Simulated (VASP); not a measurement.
# Al (Fm-3m) in VASP: a series of runs, part 2 of 2

VASP 6.6.1. The steps go on from the part before.

**4. Single point, PBEsol (16.44 Å³/atom)**

INCAR reads:

```
SYSTEM = Al
  ALGO = Normal
  EDIFF = 1E-6
  ENCUT = 500
  GGA = PS
  GGA_COMPAT = .FALSE.
  ISIF = 2
  ISMEAR = -1
  LASPH = .TRUE.
  LCHARG = .TRUE.
  LELF = .TRUE.
  LREAL = .FALSE.
  LVHAR = .TRUE.
  LWAVE = .FALSE.
  NBANDS = 8
  NELM = 120
  PREC = Accurate
  SIGMA = 0.08
```

KPOINTS reads:

```
k-points
0
G
  16 16 16
  0 0 0
```

POSCAR reads:

```
Al
1.0
    0.0000000000      2.0179972307      2.0179972307
    2.0179972307      0.0000000000      2.0179972307
    2.0179972307      2.0179972307      0.0000000000
Al
1
Direct
    0.0000000000      0.0000000000      0.0000000000
```

Potentials or basis: VASP PAW PBE potentials, release 64 (Al).

Command:

```
$ cat potpaw_PBE.64/Al/POTCAR > POTCAR
$ mpirun -np 1 vasp_std > vasp.out
```

OUTCAR:

```text
SYSTEM = Al
   EDIFF = 1E-6
   ENCUT = 500
   GGA = PS
   ISIF = 2
   ISMEAR = -1
   LASPH = .TRUE.
   LREAL = .FALSE.
   NELM = 120
   PREC = Accurate

 ion  position               nearest neighbor table
   1  0.000  0.000  0.000-

  LATTYP: Found a face centered cubic cell.
 ALAT       =     4.0359944614

  Lattice vectors:

 A1 = (   0.0000000000,   2.0179972307,   2.0179972307)
 A2 = (   2.0179972307,   0.0000000000,   2.0179972307)
 A3 = (   2.0179972307,   2.0179972307,   0.0000000000)

Analysis of symmetry for initial positions (statically):
=====================================================================
 Subroutine PRICEL returns:
 Original cell was already a primitive cell.

 Routine SETGRP: Setting up the symmetry group for a
 face centered cubic supercell.

 Subroutine GETGRP returns: Found 48 space group operations
 (whereof 48 operations were pure point group operations)
 out of a pool of 48 trial point group operations.

The static configuration has the point symmetry O_h .

Analysis of symmetry for dynamics (positions and initial velocities):
=====================================================================
 Subroutine PRICEL returns:
 Original cell was already a primitive cell.

 Routine SETGRP: Setting up the symmetry group for a
 face centered cubic supercell.

 Subroutine GETGRP returns: Found 48 space group operations
 (whereof 48 operations were pure point group operations)
 out of a pool of 48 trial point group operations.

The dynamic configuration has the point symmetry O_h .

 Subroutine INISYM returns: Found 48 space group operations
 (whereof 48 operations are pure point group operations),
 and found     1 'primitive' translations

----------------------------------------------------------------------------------------

                                     Primitive cell
[... 108 lines left out ...]
     AMIX     =   0.40;   BMIX     =  1.00
     AMIX_MAG =   1.60;   BMIX_MAG =  1.00
  volume/ion in A,a.u.               =      16.44       110.91
  Fermi-wavevector in a.u.,A,eV,Ry     =   0.928648  1.754891 11.733501  0.862388
  Thomas-Fermi vector in A             =   2.054847
   LORBIT       =      0    0 simple, 1 ext, 2 COOP (PROOUT), +10 PAW based schemes
   GGA     = PS    functional components
   LHFCALC =     F    Hartree Fock is set to
   AEXX    =    0.0000 exact exchange contribution
   IVDW    =     0    specifies the selected vdW correction
   LEPSILON=     F    determine dielectric tensor
   LRPA    =     F    only Hartree local field effects (RPA)
 non-spin polarized calculation
  energy-cutoff  :      500.00
  volume of cell :       16.44
 maximum number of plane-waves:       444
 NGX is ok and might be reduce to    24

 number of electron       3.0000000 magnetization

 Free energy of the ion-electron system (eV)
  ---------------------------------------------------
  ext. energy  EPLUGINS =         0.00000000
  ---------------------------------------------------
  free energy    TOTEN  =        -4.09993709 eV

  energy without entropy =       -4.09304789  energy(sigma->0) =       -4.09649249

 E-fermi :   8.0236     XC(G=0): -10.2711

 val. band max:        7.9914842739   @ k =  -0.2500   0.3125   0.1250
 cond. band min:       8.1039631078   @ k =   0.4375   0.4375   0.0000
 fundamental gap:      0.1124788339
 Fermi energy:         8.0235842943

 k-point     1 :       0.0000    0.0000    0.0000
  band No.  band energies     occupation
      1      -3.1663      2.00000
      2      20.6070      0.00000
      3      20.6070      0.00000
      4      20.6070      0.00000
      5      22.1278      0.00000
      6      22.1278      0.00000
      7      22.1278      0.00000
      8      24.5023      0.00000
[... 243 lines left out ...]
 k-point    24 :      -0.0625    0.0625    0.0000
  band No.  band energies     occupation
      1      -2.8827      2.00000
      2      17.7557      0.00000
      3      18.5006      0.00000
      4      20.8828      0.00000
      5      22.3026      0.00000
      6      23.1609      0.00000
      7      23.7835      0.00000
      8      25.4508      0.00000

 [... further k-points ...]

------------------------ aborting loop because EDIFF is reached ----------------------------------------

  FORCE on cell =-STRESS in cart. coord.  units (eV):
  Direction    XX          YY          ZZ          XY          YZ          ZX
  --------------------------------------------------------------------------------------
  -------------------------------------------------------------------------------------
  Total       -0.1217960     -0.1217960     -0.1217960     -0.0000000      0.0000000     -0.0000000
  in kB      -11.8727684    -11.8727684    -11.8727684     -0.0000000      0.0000000     -0.0000000
  external PRESSURE =     -11.8727684 kB  Pullay stress =       0.0000000 kB

 VOLUME and BASIS-vectors are now :
 -----------------------------------------------------------------------------
  energy-cutoff  :      500.00
  volume of cell :       16.44
      direct lattice vectors                 reciprocal lattice vectors
     0.000000000  2.017997231  2.017997231    -0.247770409  0.247770409  0.247770409
     2.017997231  0.000000000  2.017997231     0.247770409 -0.247770409  0.247770409
     2.017997231  2.017997231  0.000000000     0.247770409  0.247770409 -0.247770409

 POSITION                                       TOTAL-FORCE (eV/Angst)
 -----------------------------------------------------------------------------------
      0.00000      0.00000      0.00000         0.000000      0.000000      0.000000
 -----------------------------------------------------------------------------------
    total drift:                                0.000000      0.000000     -0.000000

  FREE ENERGIE OF THE ION-ELECTRON SYSTEM (eV)
  ---------------------------------------------------
  free  energy   TOTEN  =        -4.0999370897 eV

  energy  without entropy=       -4.0930478913  energy(sigma->0) =       -4.09649249
```

OSZICAR:

```text
N       E                     dE             d eps       ncg     rms          rms(c)
DAV:   1    -0.270095473840E+01   -0.27010E+01   -0.83163E+02  2320   0.193E+02
DAV:   2    -0.412141708168E+01   -0.14205E+01   -0.13733E+01  3256   0.187E+01
DAV:   3    -0.412845461181E+01   -0.70375E-02   -0.70360E-02  2944   0.146E+00
DAV:   4    -0.412847620863E+01   -0.21597E-04   -0.21596E-04  3712   0.721E-02
DAV:   5    -0.412847624693E+01   -0.38307E-07   -0.38153E-07  2984   0.156E-03    0.140E+00
DAV:   6    -0.411144875368E+01    0.17027E-01   -0.22145E-03  3136   0.195E-01    0.795E-01
DAV:   7    -0.409995340642E+01    0.11495E-01   -0.60545E-03  3024   0.312E-01    0.168E-01
DAV:   8    -0.409993780475E+01    0.15602E-04   -0.20375E-05  3400   0.306E-02    0.852E-03
DAV:   9    -0.409993708972E+01    0.71503E-06   -0.36237E-07  3232   0.272E-03
   1 F= -.40999371E+01 E0= -.40964925E+01  d E =-.688920E-02
```

stdout:

```text
POSCAR found type information on POSCAR Al
 POSCAR found :  1 types and       1 ions
 scaLAPACK will be used
 -----------------------------------------------------------------------------
|                                                                             |
|                                                                             |
|     You enforced a specific xc type in the INCAR file but a different       |
|     I HOPE YOU KNOW WHAT YOU ARE DOING!                                     |
|                                                                             |
 -----------------------------------------------------------------------------

 LDA part: xc-table for (Slater+PW92), standard interpolation
 POSCAR, INCAR and KPOINTS ok, starting setup
 FFT: planning ... GRIDC
 FFT: planning ... GRID_SOFT
 FFT: planning ... GRID
 WAVECAR not read
 entering main loop
```

Wall time 8.8 s (1 thread of Intel Xeon 8481C, shared host); peak memory 0.14 GiB.

What came out:

```
Free energy            : -4.0999 eV
Pressure               : -1.2 GPa
Band gap on the k mesh : zero (an odd number of electrons rules out a gap without spin polarisation)
```

Levels at points of the mesh, in eV from the Fermi level:
| k point | band 1 | band 2 | band 3 | band 4 | band 5 |
| --- | --- | --- | --- | --- | --- |
| (0.00, 0.00, 0.00) | -11.19 | 12.58 | 12.58 | 12.58 | 14.10 |
| (0.50, 0.00, 0.00) | -4.64 | -4.41 | 11.40 | 11.40 | 11.42 |
| (0.50, 0.50, 0.00) | -2.96 | -1.64 | 5.22 | 5.57 | 5.57 |

Caveat: the PAW data sets were made with another functional, which shifts forces and pressure a little.

**5. Summary**

```tsv
task	cell	k mesh	gap on the mesh (eV)	pressure (GPa)
single point	a = 2.853 Å, angles 60.0°, 1 atom	16 × 16 × 16	none	-1.1
relaxation of cell and atoms	relaxed from a = 2.839 Å, angles 60.0°, 1 atom	17 × 17 × 17	none	0.0
single point	a = 2.854 Å, angles 60.0°, 1 atom	16 × 16 × 16	none	-1.2
```

Alike in all rows: level PBEsol; potentials or basis VASP PAW PBE potentials, release 64 (Al); no spin polarisation; cutoff (eV) 500; smearing fermi-dirac 0.08 eV.

Caveats: the PAW data sets were made with another functional, which shifts forces and pressure a little.

Total energies depend on the potentials used, so only differences within one code and one set of settings carry meaning.

The gap in the log of VASP goes by the Fermi energy; the results here count the filled bands.